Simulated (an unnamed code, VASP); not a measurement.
# AgCl: VASP beside the unnamed code

File POSCAR:

```
AgCl
1.0
    0.0727951875      2.7731500000      2.7731500000
    2.8459451875      0.0000000000      2.8459451875
    2.7731500000      2.7731500000      0.0727951875
Ag Cl
1 1
Direct
    0.5000000000      0.5000000000      0.5000000000
    0.0000000000      0.0000000000      0.0000000000
```

INCAR.step1

```
ALGO = Normal
EDIFF = 1E-4
ENCUT = 520
GGA = PE
ISMEAR = 0
LASPH = T
LCHARG = F
LREAL = F
LWAVE = T
NBANDS = 16
NELM = 80
PREC = Accurate
SIGMA = 0.05
```

INCAR.step2

```
ALGO = Normal
EDIFF = 1E-6
ENCUT = 520
ISIF = 2
ISMEAR = 0
ISTART = 1
LASPH = T
LCHARG = T
LELF = T
LMIXTAU = T
LREAL = F
LVHAR = T
LWAVE = F
METAGGA = R2SCAN
NBANDS = 16
NELM = 80
PREC = Accurate
SIGMA = 0.05
```

The input KPOINTS:

```
k-points
0
Gamma
  8 8 8
```

Input for the unnamed code:

```yaml
crystal:
  lattice:
    - [0.0727951875, 2.77315, 2.77315]
    - [2.8459451875, 0.0, 2.8459451875]
    - [2.77315, 2.77315, 0.0727951875]
  atoms:
    - { symbol: Ag, position: [0.5, 0.5, 0.5] }
    - { symbol: Cl, position: [0.0, 0.0, 0.0] }
basis:
  ecutwfc: 500
kpoints:
  mp_grid: { grid: [8, 8, 8] }
hamiltonian:
  xc: r2scan
scf:
  occupations: { method: gaussian, width: 0.05 }
output:
  forces: true
  stress: true
  eigenvalues: true
```

Change from the starting cell: strain +0.0525 x Voigt [0, 0, 0, 0, 1, 0], atoms carried along.

Alike in both runs: task single point; functional r2SCAN; k mesh 8 × 8 × 8; occupations gaussian, width 0.05 eV; no spin polarisation.

|  | VASP | unnamed code |
| --- | --- | --- |
| version | VASP 6.6.1 | unnamed code |
| potentials or method | VASP PAW PBE potentials, release 64 (Ag, Cl) | scalar-relativistic, plane waves, PAW |
| plane-wave cutoff (eV) | 520 | 500 |
| valence electrons in the cell | 18 | 26 |

```csv
,VASP,unnamed code,unnamed code less VASP
gap on the k mesh at the Fermi level (eV),1.37,1.42,+0.053
least direct gap on the mesh (eV),3.65,3.70,+0.042
pressure (GPa),-0.1,0.0,+0.08
"traceless stress, the component that is largest in VASP (GPa)",-0.29,-0.30,-0.011
```

VASP's potentials were made for PBE, not for r2SCAN. VASP's potentials hold 18 valence electrons a cell and the unnamed code's 26, so a difference there can come from the potentials and not from the codes.

Run times:

- unnamed code: 11 s of wall time on 1 thread of an Arm Neoverse V1, started by `dft run input.yaml --threads 1 --pin off --max-ram 2560MiB --backend cpu --events-out ev --progress --plain --runs-dir out`.

Each time is that of a single run on a shared host, so it is rough. A run may also have computed things that aren't shown. The unnamed code was a development build. These times show the scale of the cost.
